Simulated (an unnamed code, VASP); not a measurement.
## CoW3 in VASP and in the unnamed code

The input INCAR:

```
SYSTEM = CoW3
ALGO = Fast
EDIFF = 1E-6
ENCUT = 520
GGA = PS
ISIF = 2
ISMEAR = 0
LASPH = .TRUE.
LCHARG = .FALSE.
LREAL = .FALSE.
LWAVE = .FALSE.
NBANDS = 34
NELM = 80
PREC = Accurate
SIGMA = 0.15
```

The input KPOINTS:

```
k-points
0
G
  14 14 14
  0 0 0
```

POSCAR

```
CoW3
1.0
    3.4374785528      0.0000000000      0.0000000000
    0.0000000000      3.4374785528      0.0000000000
    0.0000000000      0.0000000000      4.8605946737
Co W
1 3
Direct
    0.0000000000      0.0000000000      0.0000000000
    0.0000000000      0.5000000000      0.5000000000
    0.5000000000      0.0000000000      0.5000000000
    0.5000000000      0.5000000000      0.0000000000
```

Input for the unnamed code:

```yaml
crystal:
  lattice:
    - [3.4374785528, 0.0, 0.0]
    - [0.0, 3.4374785528, 0.0]
    - [0.0, 0.0, 4.8605946737]
  atoms:
    - { symbol: Co, position: [0.0, 0.0, 0.0] }
    - { symbol: W, position: [0.0, 0.5, 0.5] }
    - { symbol: W, position: [0.5, 0.0, 0.5] }
    - { symbol: W, position: [0.5, 0.5, 0.0] }
basis:
  ecutwfc: 420
kpoints:
  mp_grid: { grid: [14, 14, 14] }
hamiltonian:
  xc: pbesol
scf:
  occupations: { method: gaussian, width: 0.15 }
output:
  forces: true
  stress: true
  eigenvalues: true
```

Alike in both runs: task single point; functional PBEsol; k mesh 14 × 14 × 14; occupations gaussian, width 0.15 eV; no spin polarisation.

|  | VASP | unnamed code |
| --- | --- | --- |
| version | VASP 6.6.1 | unnamed code |
| potentials or method | VASP PAW PBE potentials, release 64 (Co, W_sv) | scalar-relativistic, plane waves, PAW |
| plane-wave cutoff (eV) | 520 | 420 |
| valence electrons in the cell | 51 | 59 |

The unnamed code gave:

```
gap on the k mesh at the Fermi level (eV)                     : none
pressure (GPa)                                                : 14.4
traceless stress, the component that is largest in VASP (GPa) : -50.46
```

Q: Estimate VASP's values.

A: gap on the k mesh at the Fermi level (eV): none; pressure (GPa): 15.5; traceless stress, the component that is largest in VASP (GPa): -51.26.

VASP's potentials were made for PBE, not for PBEsol. A gap of «none» marks a metal or a gap that the smearing closes. VASP's potentials hold 51 valence electrons a cell and the unnamed code's 59, so a difference there can come from the potentials and not from the codes.

Spin-orbit coupling is off throughout.

How long it took:

- unnamed code: 17 s of wall time on 1 thread of an Intel Xeon 6975P-C (Granite Rapids), started by `dft run input.yaml --threads 1 --pin off --max-ram 2560MiB --backend cpu --events-out ev --progress --plain --runs-dir out`.

Each run was timed once on a host shared with other jobs, which can slow it. A run may also have computed things that aren't shown. The unnamed code was a development build. These times show the scale of the cost.
